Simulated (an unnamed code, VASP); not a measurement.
Two plane-wave programs on TiO2

```
CELL_PARAMETERS angstrom
4.59626 -0.13173 -0.06606
-0.13173 4.65700 -0.04285
-0.04229 -0.02743 3.00083
ATOMIC_POSITIONS crystal
Ti 0.97881 0.99182 0.02251
Ti 0.51108 0.50824 0.51522
O 0.31613 0.30698 0.00483
O 0.69420 0.70231 0.98785
O 0.21091 0.81096 0.49030
O 0.82343 0.19455 0.49620
```

Alike in both runs: task relaxation of cell and atoms; functional PBE; k mesh 3 × 3 × 5; no spin polarisation.

|  | VASP | unnamed code |
| --- | --- | --- |
| version | VASP 6.6.1 | unnamed-code development build |
| potentials or method | VASP PAW PBE potentials, release 64 (Ti_sv, O), cutoff 600 eV | PAW hard, scalar-relativistic |
| occupations | fermi-dirac, width 0.02 eV | fermi-dirac |

VASP gave:

* relaxed volume (Å³/atom): 10.73
* relaxed length of the cell vector where the two differ most in proportion (Å): 2.978

Task: What did the unnamed code give for the same quantities?

Result: Relaxed volume (Å³/atom): 10.72; relaxed length of the cell vector where the two differ most in proportion (Å): 2.977.

The k mesh is coarse, so the values compare programs but aren't converged.
